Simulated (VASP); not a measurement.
# Ta2HN in VASP: a series of runs

Runs on Ta2HN. Level: PBE+D3(BJ). Tasks: single point.

All numbers are computed with VASP 6.6.1; they aren't measurements. Logs are shortened: lines on timing, memory, paths and dates and some standing lists are left out, and cuts for length are marked.

## (1) The cell of the first run

The cell holds a slab with vacuum, 4 atoms: a = 3.071 Å, b = 3.071 Å, c = 19.357 Å, α = 90.00°, β = 90.00°, γ = 120.00°.

## (2) Single point, PBE+D3(BJ), collinear spin

The input, INCAR:

```
ALGO = Normal
DIPOL = 0.5 0.5 0.311
EDIFF = 1E-6
ENCUT = 520
GGA = PE
GGA_COMPAT = False
IDIPOL = 3
ISIF = 2
ISMEAR = 0
ISPIN = 2
IVDW = 12
LASPH = True
LCHARG = False
LDIPOL = True
LMAXMIX = 4
LORBIT = 11
LREAL = False
LWAVE = False
MAGMOM = 0 0 0 1
NBANDS = 26
NELM = 200
NELMDL = -8
PREC = Accurate
SIGMA = 0.1
```

The input, KPOINTS:

```
k-points
0
Gamma
  9 9 1
```

The input, POSCAR:

```
Ta2HN
1.0
    3.0708588097      0.0000000000      0.0000000000
   -1.5354294049      2.6594417407      0.0000000000
    0.0000000000      0.0000000000     19.3570194332
Ta N H
2 1 1
Direct
    0.3333333333      0.6666666667      0.3284090020
    0.6666666667      0.3333333333      0.2066433840
    0.0000000000      0.0000000000      0.2675261930
    0.8888888889      0.1111111111      0.4405130378
```

Potentials or basis: VASP PAW PBE potentials, release 64 (Ta_pv, N, H).

Command:

```
> cat potpaw_PBE.64/Ta_pv/POTCAR potpaw_PBE.64/N/POTCAR potpaw_PBE.64/H/POTCAR > POTCAR
> mpirun -np 1 vasp_std > vasp.out
```

OUTCAR:

```text
EDIFF = 1E-6
   ENCUT = 520
   GGA = PE
   ISIF = 2
   ISMEAR = 0
   ISPIN = 2
   IVDW = 12
   LASPH = True
   LORBIT = 11
   LREAL = False
   NELM = 200
   NELMDL = -8
   PREC = Accurate
 IVDW          = 12

 ion  position               nearest neighbor table
   1  0.333  0.667  0.328-   3 2.13   3 2.13   3 2.13   2 2.95   2 2.95   2 2.95
   2  0.667  0.333  0.207-   3 2.13   3 2.13   3 2.13   1 2.95   1 2.95   1 2.95
   3  0.000  0.000  0.268-   1 2.13   2 2.13   2 2.13   1 2.13   2 2.13   1 2.13
   4  0.889  0.111  0.441-

  LATTYP: Found a hexagonal cell.
 ALAT       =     3.0708588097
 C/A-ratio  =     6.3034547118

  Lattice vectors:

 A1 = (   3.0708588097,   0.0000000000,   0.0000000000)
 A2 = (  -1.5354294049,   2.6594417407,   0.0000000000)
 A3 = (   0.0000000000,   0.0000000000,  19.3570194332)

Analysis of symmetry for initial positions (statically):
=====================================================================
 Subroutine PRICEL returns:
 Original cell was already a primitive cell.

 Routine SETGRP: Setting up the symmetry group for a
 hexagonal supercell.

 Subroutine GETGRP returns: Found  2 space group operations
 (whereof  2 operations were pure point group operations)
 out of a pool of 24 trial point group operations.

The static configuration has the point symmetry C_1h.

Analysis of symmetry for dynamics (positions and initial velocities):
=====================================================================
 Subroutine PRICEL returns:
 Original cell was already a primitive cell.

 Routine SETGRP: Setting up the symmetry group for a
 hexagonal supercell.

 Subroutine GETGRP returns: Found  2 space group operations
 (whereof  2 operations were pure point group operations)
 out of a pool of 24 trial point group operations.

The dynamic configuration has the point symmetry C_1h.

Analysis of structural, dynamic, and magnetic symmetry:
=====================================================================
 Subroutine PRICEL returns:
 Original cell was already a primitive cell.

 Routine SETGRP: Setting up the symmetry group for a
 hexagonal supercell.

 Subroutine GETGRP returns: Found  2 space group operations
 (whereof  2 operations were pure point group operations)
 out of a pool of 24 trial point group operations.

The overall configuration has the point symmetry C_1h.

 Subroutine INISYM returns: Found  2 space group operations
 (whereof  2 operations are pure point group operations),
[... 133 lines left out ...]
  volume of cell :      158.08
 maximum number of plane-waves:      4278
   NGX = 11   NGY = 11   NGZ = 71

 dipolmoment           0.000000      0.000000     -0.136190 electrons x Angstroem

 number of electron      28.0000002 magnetization      -0.0000497

 number of electron      28.0000002 magnetization       0.0000013

 dipolmoment           0.000000      0.000000      0.033967 electrons x Angstroem

 Free energy of the ion-electron system (eV)
  ---------------------------------------------------
  ext. energy  EPLUGINS =         0.00000000
  ---------------------------------------------------
  free energy    TOTEN  =       -33.97474819 eV

  energy without entropy =      -33.96846031  energy(sigma->0) =      -33.97160425

 E-fermi :  -1.7932     XC(G=0):  -4.6003

 val. band max:       -1.8168273673   @ k =  -0.1111   0.4444   0.0000
 cond. band min:      -1.7017276465   @ k =  -0.1111   0.3333   0.0000
 fundamental gap:      0.1150997209
 Fermi energy:        -1.7931772338

 spin component 1

 k-point     1 :       0.0000    0.0000    0.0000
  band No.  band energies     occupation
      1     -37.5833      1.00000
      2     -36.8706      1.00000
      3     -36.8175      1.00000
      4     -36.7729      1.00000
      5     -36.5299      1.00000
      6     -36.5216      1.00000
[... 685 lines left out ...]
     25       6.8282      0.00000
     26       7.4382      0.00000

 [... further k-points ...]

 spin component 2

 k-point     1 :       0.0000    0.0000    0.0000
  band No.  band energies     occupation
      1     -37.5833      1.00000
      2     -36.8706      1.00000
      3     -36.8175      1.00000
      4     -36.7728      1.00000
      5     -36.5299      1.00000
      6     -36.5216      1.00000
[... 685 lines left out ...]
     25       6.8285      0.00000
     26       7.4402      0.00000

 [... further k-points ...]

------------------------ aborting loop because EDIFF is reached ----------------------------------------

 vacuum level on the upper side and lower side of the slab       (xc-potential included)         0.364        -0.368

 Edisp (eV)   -0.98440

 E8    (eV) :    -0.4775

  FORCE on cell =-STRESS in cart. coord.  units (eV):
  Direction    XX          YY          ZZ          XY          YZ          ZX
  --------------------------------------------------------------------------------------
  -------------------------------------------------------------------------------------
  Total      -0.39259    -1.28700    -3.82330    -0.77459     0.01935    -0.03351
  in kB      -3.97886   -13.04371   -38.74900    -7.85039     0.19610    -0.33966
  external pressure =      -18.59 kB  Pullay stress =        0.00 kB

 VOLUME and BASIS-vectors are now :
 -----------------------------------------------------------------------------
  energy-cutoff  :      520.00
  volume of cell :      158.08
      direct lattice vectors                 reciprocal lattice vectors
     3.070858810  0.000000000  0.000000000     0.325641803  0.188009383  0.000000000
    -1.535429405  2.659441741  0.000000000     0.000000000  0.376018765  0.000000000
     0.000000000  0.000000000 19.357019433     0.000000000  0.000000000  0.051660846

 POSITION                                       TOTAL-FORCE (eV/Angst)
 -----------------------------------------------------------------------------------
     -0.00000      1.77296      6.35702         0.030201     -0.017437      2.568138
      1.53543      0.88648      4.00000        -0.076699      0.044282     -0.647775
      0.00000      0.00000      5.17851         0.094084     -0.054319      0.340248
      2.55905      0.29549      8.52702        -0.047586      0.027474     -2.260611
 -----------------------------------------------------------------------------------
    total drift:                                0.000001     -0.000000     -0.000066

  FREE ENERGIE OF THE ION-ELECTRON SYSTEM (eV)
  ---------------------------------------------------
  free  energy   TOTEN  =       -34.9591507964 eV

  energy  without entropy=      -34.9528629132  energy(sigma->0) =      -34.95600685

 vacuum level on the upper side and lower side of the slab         3.807         3.053

 total charge

# of ion       s       p       d       tot
------------------------------------------
    1        0.275   6.191   2.394   8.860
    2        0.311   6.207   2.346   8.864
    3        1.250   2.530   0.000   3.780
    4        0.390   0.002   0.000   0.392
--------------------------------------------------
tot          2.226  14.931   4.740  21.896

 magnetization (x)

# of ion       s       p       d       tot
------------------------------------------
    1        0.000   0.000   0.000   0.000
    2        0.000  -0.000  -0.000  -0.000
    3        0.000   0.000   0.000   0.000
    4       -0.000   0.000   0.000  -0.000
--------------------------------------------------
tot         -0.000   0.000   0.000   0.000
```

Wall time 7.1 min (1 thread of Oxide Virtual Turin-like, shared host); peak memory 0.4 GiB.

Results:

* Free energy: -34.9592 eV
* Largest force: 2.568 eV/Å
* Band gap on the k mesh: zero (filled and empty bands overlap)
* Net moment: 0.00 μB per cell
* Valence electrons inside the program's atomic spheres: Ta 8.86; N 3.78; H 0.39
* Dispersion energy per atom: -0.246 eV

Forces in eV/Å, atoms in the order of the input:
```
Ta   0.030 -0.017  2.568
Ta  -0.077  0.044 -0.648
N    0.094 -0.054  0.340
H   -0.048  0.027 -2.261
```

Levels at points of the mesh, in eV from the Fermi level:
Spin up:
```tsv
k point	band 10	band 11	band 12	band 13	band 14	band 15	band 16	band 17	band 18	band 19
(0.00, 0.00, 0.00)	-6.68	-4.12	-2.20	-0.91	-0.68	-0.67	1.24	1.38	1.40	1.73
```
Spin down:
```
           k point  band 10  band 11  band 12  band 13  band 14  band 15  band 16  band 17  band 18  band 19
(0.00, 0.00, 0.00)    -6.68    -4.12    -2.20    -0.91    -0.68    -0.67     1.24     1.38     1.40     1.73
```

Caveat: spin-orbit coupling is left out, which moves the levels of the heavy elements.

## (3) Single point, PBE+D3(BJ), collinear spin

The input, INCAR:

```
PREC     = Accurate       # precision mode
ENCUT    = 520            # plane-wave cutoff, eV
EDIFF    = 1E-6           # SCF threshold, eV
ISMEAR   = 0              # smearing method
SIGMA    = 0.1            # smearing width, eV
LREAL    = False          # projectors in reciprocal space
LASPH    = True           # aspherical terms in the spheres
NELM     = 200            # most SCF steps
ALGO     = Normal         # electronic algorithm
ISIF     = 2              # what is computed and relaxed
LWAVE    = False          # write WAVECAR
LCHARG   = False          # write CHGCAR
ISPIN    = 2              # spin polarisation
MAGMOM   = 0 0 0 1        # initial moments
LORBIT   = 11             # projections on sites
LMAXMIX  = 4              # l up to which the mixer works
LDIPOL   = True         
IDIPOL   = 3            
DIPOL    = 0.5 0.5 0.322
GGA      = PE             # functional
IVDW     = 12             # dispersion correction
NBANDS   = 26             # bands
GGA_COMPAT= False        
NELMDL   = -8
```

The input, KPOINTS:

```
Automatic mesh
0
Gamma
  9 9 1
```

POSCAR: that of step 2 with these lines changed.

```diff
@@ -11,2 +11,2 @@
     0.0000000000      0.0000000000      0.2675261930
-    0.8888888889      0.1111111111      0.4405130378
+    0.8888888889      0.1111111111      0.4870077992
```

Potentials or basis: VASP PAW PBE potentials, release 64 (Ta_pv, N, H).

Command:

```
> cat potpaw_PBE.64/Ta_pv/POTCAR potpaw_PBE.64/N/POTCAR potpaw_PBE.64/H/POTCAR > POTCAR
> mpirun -np 1 vasp_std > vasp.out
```

Wall time 10 min (1 thread of Oxide Virtual Turin-like, shared host); peak memory 0.4 GiB.

Results (log left out):

| Property | Result |
| --- | --- |
| Free energy | -33.5261 eV |
| Largest force | 0.572 eV/Å |
| Net moment | 0.84 μB per cell |
| Site moments | Ta -0.00, +0.05; N +0.01; H +0.32 μB |
| Valence electrons inside the program's atomic spheres | Ta 8.87; N 3.77; H 0.37 |
| Dispersion energy per atom | -0.236 eV |

Forces in eV/Å, atoms in the order of the input:
```
Ta   0.013 -0.008  0.572
Ta  -0.007  0.004 -0.097
N   -0.007  0.004  0.057
H    0.002 -0.001 -0.533
```

Levels at points of the mesh, in eV from the Fermi level:
Spin up:
```tsv
k point	band 10	band 11	band 12	band 13	band 14	band 15	band 16	band 17	band 18	band 19
(0.00, 0.00, 0.00)	-6.61	-3.76	-2.52	-0.93	-0.60	-0.60	-0.13	1.36	1.44	1.45
```
Spin down:
```
           k point  band 10  band 11  band 12  band 13  band 14  band 15  band 16  band 17
(0.00, 0.00, 0.00)    -6.59    -2.88    -1.60    -0.91    -0.57    -0.57     1.04     1.40
```

Caveat: a moment this small can come from the mesh or the smearing; spin-orbit coupling is left out, which moves the levels of the heavy elements.

## (4) Single point, PBE+D3(BJ), collinear spin

The input, INCAR:

```
  PREC = Accurate
  ENCUT = 520
  EDIFF = 1E-6
  ISMEAR = 0
  SIGMA = 0.1
  LREAL = F
  LASPH = T
  NELM = 200
  ALGO = Normal
  ISIF = 2
  LWAVE = F
  LCHARG = T
  ISPIN = 2
  MAGMOM = 0 0 0 1
  LORBIT = 11
  LMAXMIX = 4
  LDIPOL = T
  IDIPOL = 3
  DIPOL = 0.5 0.5 0.300
  GGA = PE
  IVDW = 12
  LELF = T
  LVHAR = T
  LVACPOTAV = T
  NBANDS = 26
  GGA_COMPAT = F
  NELMDL = -8
```

The input, KPOINTS:

```
regular mesh
0
Gamma
  9 9 1
```

POSCAR: that of step 3 with these lines changed.

```diff
@@ -11,2 +11,2 @@
     0.0000000000      0.0000000000      0.2675261930
-    0.8888888889      0.1111111111      0.4870077992
+    1.1111111111     -0.1111111111      0.3976345356
```

Command:

```
> cat potpaw_PBE.64/Ta_pv/POTCAR potpaw_PBE.64/N/POTCAR potpaw_PBE.64/H/POTCAR > POTCAR
> mpirun -np 1 vasp_std > vasp.out
```

Run time: 9.7 min. Hardware: 1 thread of Oxide Virtual Turin-like, shared host; peak memory 0.41 GiB.

It converged, with:

```yaml
Free_energy: -36.1147 eV
Largest_force: 1.176 eV/Å
Band_gap_on_the_k_mesh: zero (filled and empty bands overlap)
Net_moment: 0.00 μB per cell
Valence_electrons_inside_the_program's_atomic_spheres: Ta 8.97, 8.86; N 3.79; H 0.54
Dispersion_energy_per_atom: -0.241 eV
```

Forces on the atoms (eV/Å):
```
Ta   0.840 -0.485  0.243
Ta   0.087 -0.050 -0.855
N    0.014 -0.008  0.164
H   -0.941  0.543  0.448
```

Levels at points of the mesh, in eV from the Fermi level:
Spin up:
```tsv
k point	band 10	band 11	band 12	band 13	band 14	band 15	band 16	band 17	band 18	band 19
(0.00, 0.00, 0.00)	-6.56	-5.23	-2.04	-0.88	-0.67	-0.65	1.34	1.38	1.46	2.13
```
Spin down:
```
           k point  band 10  band 11  band 12  band 13  band 14  band 15  band 16  band 17  band 18  band 19
(0.00, 0.00, 0.00)    -6.56    -5.23    -2.04    -0.88    -0.67    -0.65     1.34     1.38     1.46     2.13
```

Caveat: spin-orbit coupling is left out, which moves the levels of the heavy elements.

## (5) The runs side by side

| cell | gap on the mesh (eV) | moment (μB) | largest force (eV/Å) |
| --- | --- | --- | --- |
| as given, atomic positions A | none | 0.00 | 2.57 |
| as given, atomic positions B | none | 0.84 | 0.57 |
| as given, atomic positions C | none | 0.00 | 1.18 |

Alike in all rows: task single point; level PBE+D3(BJ); potentials or basis VASP PAW PBE potentials, release 64 (Ta_pv, N, H); spin collinear; k mesh 9 × 9 × 1; cutoff (eV) 520; smearing gaussian 0.1 eV.

Caveats: spin-orbit coupling is left out, which moves the levels of the heavy elements; a moment this small can come from the mesh or the smearing (at least some runs).

Total energies depend on the potentials used, so only differences within one code and one set of settings carry meaning.

The gap in the log of VASP goes by the Fermi energy; the results here count the filled bands.